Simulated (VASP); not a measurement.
# Mg3CdF8 (Cmmm) in VASP: relaxation of cell and atoms with r2SCAN

Aim: the relaxation of cell and atoms of Mg3CdF8 with r2SCAN.

Program: VASP 6.6.1. These are calculated values, not measurements. Logs are shortened: lines on timing, memory, paths and dates and some standing lists are left out, and cuts for length are marked.

## 1. The cell of the first run

The structure is orthorhombic, space group Cmmm (No. 65). The conventional cell has a = 7.235 Å, b = 10.318 Å, c = 3.623 Å, α = 90.00°, β = 90.00°, γ = 90.00°. Cd (site symmetry mmm) has 8 F at 2.32 Å within 3.1 Å. Within 2.9 Å of F (site symmetry m2m) lie 4 Mg at 2.20 to 2.25 Å and 6 F at 2.47 to 2.50 Å. Within 2.9 Å of F (site symmetry m2m) lie 2 Mg at 2.14 Å and 2 Cd at 2.32 Å and 6 F at 2.47 to 2.89 Å. Within 2.9 Å of F (site symmetry m) lie 3 Mg at 2.18 to 2.20 Å and 1 Cd at 2.32 Å and 6 F at 2.50 to 2.67 Å. Mg (site symmetry 2/m) has 8 F at 2.14 to 2.25 Å within 2.8 Å. Within 2.9 Å of Mg (site symmetry mmm) lie 8 F at 2.18 to 2.20 Å.

## 2. Relaxation of cell and atoms, r2SCAN

The input, POSCAR:

```
Mg3CdF8
1.0
    3.6176673702     -5.1591936523      0.0000000000
    3.6176673702      5.1591936523      0.0000000000
    0.0000000000      0.0000000000      3.6227030140
Cd F Mg
1 8 3
Direct
    0.0000000000      0.0000000000      0.0000000000
    0.3794956969      0.6205043031      0.5000000000
    0.1398254465      0.8601745535      0.5000000000
    0.8670502154      0.6085212241      0.0000000000
    0.6085212241      0.8670502154      0.0000000000
    0.3914787759      0.1329497846      0.0000000000
    0.1329497846      0.3914787759      0.0000000000
    0.8601745535      0.1398254465      0.5000000000
    0.6205043031      0.3794956969      0.5000000000
    0.5000000000      0.0000000000      0.5000000000
    0.0000000000      0.5000000000      0.5000000000
    0.5000000000      0.5000000000      0.0000000000
```

The input, INCAR.step1:

```
ALGO = Normal
EDIFF = 1E-5
EDIFFG = -0.005
ENCUT = 660
GGA = PE
GGA_COMPAT = F
IBRION = 2
ISIF = 3
ISMEAR = -1
KPAR = 4
LASPH = T
LCHARG = F
LREAL = F
LWAVE = T
NELM = 120
NELMIN = 4
NSW = 100
PREC = Accurate
SIGMA = 0.02
```

The input, INCAR.step2:

```
ALGO = Normal
EDIFF = 1E-7
EDIFFG = -0.005
ENCUT = 660
GGA_COMPAT = F
IBRION = 2
ISIF = 3
ISMEAR = -1
ISTART = 1
KPAR = 4
LASPH = T
LCHARG = F
LMIXTAU = T
LREAL = F
LWAVE = F
METAGGA = R2SCAN
NELM = 120
NELMIN = 4
NSW = 80
PREC = Accurate
SIGMA = 0.02
```

The input, KPOINTS:

```
k-points
0
Gamma
  4 4 6
```

Potentials or basis: VASP PAW PBE potentials, release 64 (Cd, F, Mg).

Started as:

```bash
cat potpaw_PBE.64/Cd/POTCAR potpaw_PBE.64/F/POTCAR potpaw_PBE.64/Mg/POTCAR > POTCAR
cp INCAR.step1 INCAR
mpirun -np 4 vasp_std > vasp.out
cp INCAR.step2 INCAR
mpirun -np 4 vasp_std > vasp.out
```

OUTCAR:

```text
EDIFF = 1E-7
   EDIFFG = -0.005
   ENCUT = 660
   IBRION = 2
   ISIF = 3
   ISMEAR = -1
   ISTART = 1
   LASPH = T
   LREAL = F
   METAGGA = R2SCAN
   NELM = 120
   NELMIN = 4
   NSW = 80
   PREC = Accurate

 ion  position               nearest neighbor table
   1  0.000  0.000  0.000-   3 2.32   8 2.32   3 2.32   8 2.32   7 2.32   4 2.32   5 2.32   6 2.32
                            12 3.62  12 3.62  10 3.63  10 3.63  11 3.63  11 3.63  11 3.63  10 3.63
   2  0.379  0.621  0.500-  12 2.20  12 2.20  10 2.25  11 2.25
   3  0.140  0.860  0.500-  10 2.14  11 2.14   1 2.32   1 2.32
   4  0.867  0.609  0.000-  12 2.18  11 2.20  11 2.20   1 2.32
   5  0.609  0.867  0.000-  12 2.18  10 2.20  10 2.20   1 2.32
   6  0.391  0.133  0.000-  12 2.18  10 2.20  10 2.20   1 2.32
   7  0.133  0.391  0.000-  12 2.18  11 2.20  11 2.20   1 2.32
   8  0.860  0.140  0.500-  10 2.14  11 2.14   1 2.32   1 2.32
   9  0.621  0.379  0.500-  12 2.20  12 2.20  10 2.25  11 2.25
  10  0.500  0.000  0.500-   3 2.14   8 2.14   6 2.20   5 2.20   5 2.20   6 2.20   2 2.25   9 2.25
                            11 3.62  11 3.62   1 3.63  12 3.63  12 3.63  12 3.63  12 3.63   1 3.63
  11  0.000  0.500  0.500-   3 2.14   8 2.14   7 2.20   4 2.20   4 2.20   7 2.20   2 2.25   9 2.25
                            10 3.62  10 3.62   1 3.63  12 3.63  12 3.63   1 3.63   1 3.63  12 3.63
  12  0.500  0.500  0.000-   4 2.18   5 2.18   6 2.18   7 2.18   2 2.20   9 2.20   2 2.20   9 2.20
                             1 3.62   1 3.62  11 3.63  10 3.63  11 3.63  10 3.63  10 3.63  11 3.63

  LATTYP: Found a base centered orthorhombic cell.
 ALAT       =     7.2353347404
 B/A-ratio  =     1.4261105636
 C/A-ratio  =     0.5006959794

  Lattice vectors:

 A1 = (   3.6176673702,  -5.1591936523,   0.0000000000)
 A2 = (   3.6176673702,   5.1591936523,   0.0000000000)
 A3 = (   0.0000000000,   0.0000000000,   3.6227030140)

Analysis of symmetry for initial positions (statically):
=====================================================================
 Subroutine PRICEL returns:
 Original cell was already a primitive cell.

 Routine SETGRP: Setting up the symmetry group for a
 base centered orthorhombic supercell.

 Subroutine GETGRP returns: Found  8 space group operations
 (whereof  8 operations were pure point group operations)
 out of a pool of  8 trial point group operations.

The static configuration has the point symmetry D_2h.

Analysis of symmetry for dynamics (positions and initial velocities):
=====================================================================
 Subroutine PRICEL returns:
 Original cell was already a primitive cell.

 Routine SETGRP: Setting up the symmetry group for a
 base centered orthorhombic supercell.

 Subroutine GETGRP returns: Found  8 space group operations
 (whereof  8 operations were pure point group operations)
 out of a pool of  8 trial point group operations.

The dynamic configuration has the point symmetry D_2h.

 Subroutine INISYM returns: Found  8 space group operations
 (whereof  8 operations are pure point group operations),
 and found     1 'primitive' translations

----------------------------------------------------------------------------------------

                                     Primitive cell

  volume of cell :     135.2300

  direct lattice vectors                    reciprocal lattice vectors
     3.617667370 -5.159193652  0.000000000     0.138210606 -0.096914370  0.000000000
     3.617667370  5.159193652  0.000000000     0.138210606  0.096914370  0.000000000
     0.000000000  0.000000000  3.622703014     0.000000000  0.000000000  0.276036980

  length of vectors
     6.301174204  6.301174204  3.622703014     0.168803337  0.168803337  0.276036980

  position of ions in fractional coordinates (direct lattice)
     0.000000000  0.000000000  0.000000000
     0.379495697  0.620504303  0.500000000
     0.139825446  0.860174554  0.500000000
     0.867050215  0.608521224  0.000000000
     0.608521224  0.867050215  0.000000000
     0.391478776  0.132949785  0.000000000
     0.132949785  0.391478776  0.000000000
     0.860174554  0.139825446  0.500000000
     0.620504303  0.379495697  0.500000000
     0.500000000  1.000000000  0.500000000
     1.000000000  0.500000000  0.500000000
     0.500000000  0.500000000  0.000000000

[... 35 lines left out ...]

 Subroutine IBZKPT returns following result:
 ===========================================

 Found     28 irreducible k-points:

 Following reciprocal coordinates:
            Coordinates               Weight
  0.000000  0.000000  0.000000      1.000000
  0.250000 -0.000000  0.000000      4.000000
  0.500000 -0.000000  0.000000      2.000000
  0.250000  0.250000  0.000000      2.000000
  0.500000  0.250000  0.000000      4.000000
 -0.250000  0.250000  0.000000      2.000000
[... 16 lines left out ...]
  0.250000 -0.000000  0.500000      4.000000
  0.500000 -0.000000  0.500000      2.000000
 [... further k-points ...]
   k-points           NKPTS =     28   k-points in BZ     NKDIM =     28   number of bands    NBANDS=     44
   number of dos      NEDOS =    301   number of ions     NIONS =     12
   total plane-waves  NPLWV =  87480
   dimension x,y,z NGX =    54 NGY =   54 NGZ =   30
   dimension x,y,z NGXF=   108 NGYF=  108 NGZF=   60
   ions per type =               1   8   3
   NGX,Y,Z   is equivalent  to a cutoff of  14.25, 14.25, 13.77 a.u.
   NGXF,Y,Z  is equivalent  to a cutoff of  28.49, 28.49, 27.53 a.u.
 SYSTEM =  unknown system
   PREC   = accura    normal or accurate (medium, high low for compatibility)
   ISTART =      1    job   : 0-new  1-cont  2-samecut
   ICHARG =      0    charge: 1-file 2-atom 10-const
   ISPIN  =      1    spin polarized calculation?
   LNONCOLLINEAR =      F non collinear calculations
   LSORBIT =      F    spin-orbit coupling
   LASPH  =      T    aspherical Exc in radial PAW
   ENCUT  =  660.0 eV  48.51 Ry    6.96 a.u.  13.20 13.20  7.59*2*pi/ulx,y,z
   NELM   =    120;   NELMIN=  4; NELMDL=  0     # of ELM steps
   EDIFF  = 0.1E-06   stopping-criterion for ELM
   LREAL  =      F    real-space projection
   EDIFFG = -.5E-02   stopping-criterion for IOM
   NSW    =     80    number of steps for IOM
   IBRION =      2    ionic relax: 0-MD 1-quasi-New 2-CG
   NFREE  =      1    steps in history (QN), initial steepest desc. (CG)
   ISIF   =      3    stress and relaxation
   ISYM   =      2    0-nonsym 1-usesym 2-fastsym
   POTIM  = 0.5000    time-step for ionic-motion
   TEBEG  =    0.0;   TEEND  =   0.0 temperature during run
   PSTRESS=    0.0 pullay stress
   NELECT =      74.0000    total number of electrons
   NUPDOWN=      -1.0000    fix difference up-down
   EMIN   =  10.00;   EMAX   =-10.00  energy-range for DOS
   EFERMI =   0.00;   METHOD = LEGACY
   ISMEAR =    -1;   SIGMA  =   0.02  broadening in eV -4-tet -1-fermi 0-gaus
   EFERMI_NEDOS =   21; number of points for ismear=-14 and -15
   IALGO  =     38    algorithm
   IMIX   =      4    mixing-type and parameters
     AMIX     =   0.40;   BMIX     =  1.00
     AMIX_MAG =   1.60;   BMIX_MAG =  1.00
  volume/ion in A,a.u.               =      11.27        76.05
  Fermi-wavevector in a.u.,A,eV,Ry     =   1.339042  2.530423 24.395717  1.793035
  Thomas-Fermi vector in A             =   2.467465
   LORBIT       =      0    0 simple, 1 ext, 2 COOP (PROOUT), +10 PAW based schemes
   METAGGA = R2SCAN    functional components
   LHFCALC =     F    Hartree Fock is set to
   AEXX    =    0.0000 exact exchange contribution
   IVDW    =     0    specifies the selected vdW correction
   LEPSILON=     F    determine dielectric tensor
   LRPA    =     F    only Hartree local field effects (RPA)
 conjugate gradient relaxation of ions
 non-spin polarized calculation
  energy-cutoff  :      660.00
  volume of cell :      135.23
 maximum number of plane-waves:      5236
 NGX is ok and might be reduce to    54
   NGX = 27   NGY = 27   NGZ = 15

--------------------------------------- Ionic step        1  -------------------------------------------

 number of electron      73.9999978 magnetization

 Free energy of the ion-electron system (eV)
  ---------------------------------------------------
  ext. energy  EPLUGINS =         0.00000000
  ---------------------------------------------------
  free energy    TOTEN  =       -97.60217742 eV

  energy without entropy =      -97.60217742  energy(sigma->0) =      -97.60217742

------------------------ aborting loop because EDIFF is reached ----------------------------------------

  FORCE on cell =-STRESS in cart. coord.  units (eV):
  Direction    XX          YY          ZZ          XY          YZ          ZX
  --------------------------------------------------------------------------------------
  -------------------------------------------------------------------------------------
  Total       -4.8502538     -4.8133494     -4.7977028     -0.0000000      0.0000000      0.0000000
  in kB      -57.4647946    -57.0275584    -56.8421806     -0.0000000      0.0000000      0.0000000
  external PRESSURE =     -57.1115112 kB  Pullay stress =       0.0000000 kB
[... 119 lines left out ...]
  FREE ENERGIE OF THE ION-ELECTRON SYSTEM (eV)
  ---------------------------------------------------
  free  energy   TOTEN  =       -97.7324166506 eV

  energy  without entropy=      -97.7324166506  energy(sigma->0) =      -97.73241665

[... ionic steps 4 to 9 ...]

--------------------------------------- Ionic step       10  -------------------------------------------

 number of electron      74.0000012 magnetization

------------------------ aborting loop because EDIFF is reached ----------------------------------------
[... 87 lines left out ...]
--------------------------------------- Ionic step       12  -------------------------------------------

 number of electron      74.0000013 magnetization

 Free energy of the ion-electron system (eV)
  ---------------------------------------------------
  ext. energy  EPLUGINS =         0.00000000
  ---------------------------------------------------
  free energy    TOTEN  =       -97.73523309 eV

  energy without entropy =      -97.73523309  energy(sigma->0) =      -97.73523309

 E-fermi :  -0.2151     XC(G=0): -10.9022

 val. band max:       -0.6619348424   @ k =   0.2500   0.2500   0.5000
 cond. band min:       4.8724524449   @ k =   0.0000   0.0000   0.0000
 fundamental gap:      5.5343872873
 Fermi energy:        -0.2151069654

 k-point     1 :       0.0000    0.0000    0.0000
  band No.  band energies     occupation
      1     -23.2857      2.00000
      2     -22.8416      2.00000
      3     -22.4967      2.00000
      4     -22.4192      2.00000
      5     -22.2601      2.00000
      6     -22.2539      2.00000
[... 1117 lines left out ...]
     43      12.2313      0.00000
     44      12.2392      0.00000

 [... further k-points ...]

------------------------ aborting loop because EDIFF is reached ----------------------------------------

  FORCE on cell =-STRESS in cart. coord.  units (eV):
  Direction    XX          YY          ZZ          XY          YZ          ZX
  --------------------------------------------------------------------------------------
  -------------------------------------------------------------------------------------
  Total        0.0124505     -0.0043984     -0.0389742      0.0000000      0.0000000      0.0000000
  in kB        0.1556248     -0.0549781     -0.4871581      0.0000000      0.0000000      0.0000000
  external PRESSURE =      -0.1288371 kB  Pullay stress =       0.0000000 kB
[... 27 lines left out ...]
  FREE ENERGIE OF THE ION-ELECTRON SYSTEM (eV)
  ---------------------------------------------------
  free  energy   TOTEN  =       -97.7352330944 eV

  energy  without entropy=      -97.7352330944  energy(sigma->0) =      -97.73523309

 reached required accuracy - stopping structural energy minimisation
```

Wall time 43 min (4 MPI ranks of AMD EPYC 9R14 (Zen 4), shared host); peak memory 0.44 GiB.

Results:

* Free energy: -97.7352 eV
* Relaxed volume: 10.68 Å³/atom
* Relaxed cell: a = 6.194 Å, b = 6.194 Å, c = 3.554 Å, α = 90.00°, β = 90.00°, γ = 109.97°
* Space group after relaxing (to 0.1 Å): Cmmm (No. 65)
* Energy gained by relaxing: 11.1 meV/atom
* Ionic steps: 12
* Pressure after relaxing: 0.0 GPa
* Largest force after relaxing: 0.004 eV/Å
* Band gap on the k mesh: 5.53 eV (least direct gap 5.60 eV)

Forces in eV/Å, atoms in the order of the input:
```
Cd   0.000  0.000  0.000
F    0.000  0.004  0.000
F    0.000 -0.002  0.000
F    0.003 -0.002  0.000
F    0.003  0.002  0.000
F   -0.003 -0.002  0.000
F   -0.003  0.002  0.000
F    0.000  0.002  0.000
F    0.000 -0.004  0.000
Mg   0.000  0.000  0.000
Mg   0.000  0.000  0.000
Mg   0.000  0.000  0.000
```

The path:
| step | energy change (eV) | largest force (eV/Å) | pressure (GPa) | volume (Å³) |
| --- | --- | --- | --- | --- |
| 1 | 0.0000 | 0.0236 | -5.71 | 135.23 |
| 2 | -0.1285 | 0.1181 | 0.74 | 127.52 |
| 3 | -0.1302 | 0.1075 | 0.02 | 128.27 |
| 4 | -0.1302 | 0.1056 | -0.11 | 128.40 |
| 5 | -0.1323 | 0.0492 | -0.11 | 128.34 |
| 6 | -0.1328 | 0.0352 | -0.11 | 128.29 |
| 7 | -0.1330 | 0.0148 | 0.04 | 128.13 |
| 8 | -0.1330 | 0.0115 | 0.06 | 128.10 |
| 9 | -0.1330 | 0.0085 | 0.01 | 128.16 |
| 10 | -0.1330 | 0.0095 | -0.05 | 128.22 |
| 11 | -0.1330 | 0.0067 | -0.02 | 128.19 |
| 12 | -0.1331 | 0.0039 | -0.01 | 128.18 |

Final structure:
```
Cd F Mg
1.0
     3.55416   -5.07317    0.00000
     3.55416    5.07317    0.00000
     0.00000    0.00000    3.55444
Cd F Mg
1 8 3
Direct
  0.00000 0.00000 0.00000
  0.38002 0.61998 0.50000
  0.14107 0.85893 0.50000
  0.86639 0.60719 0.00000
  0.60719 0.86639 0.00000
  0.39281 0.13361 0.00000
  0.13361 0.39281 0.00000
  0.85893 0.14107 0.50000
  0.61998 0.38002 0.50000
  0.50000 0.00000 0.50000
  0.00000 0.50000 0.50000
  0.50000 0.50000 0.00000
```

Levels at points of the mesh, in eV from the valence-band top:
```csv
k point,band 35,band 36,band 37,band 38,band 39,band 40
"(0.00, 0.00, 0.00)",-0.31,-0.18,-0.07,5.53,10.19,10.49
"(0.50, 0.00, 0.00)",-0.64,-0.59,-0.09,6.61,8.53,10.88
"(0.50, 0.50, 0.00)",-0.49,-0.26,-0.22,6.83,8.89,9.93
"(0.00, 0.00, 0.50)",-0.21,-0.13,-0.04,8.49,9.65,12.14
"(0.50, 0.00, 0.50)",-0.41,-0.31,0.00,8.64,9.97,11.57
"(0.50, 0.50, 0.50)",-0.14,-0.10,-0.08,8.60,10.02,11.63
```

Caveat: the PAW data sets were made with another functional, which shifts forces and pressure a little. A k mesh can miss the band edges.
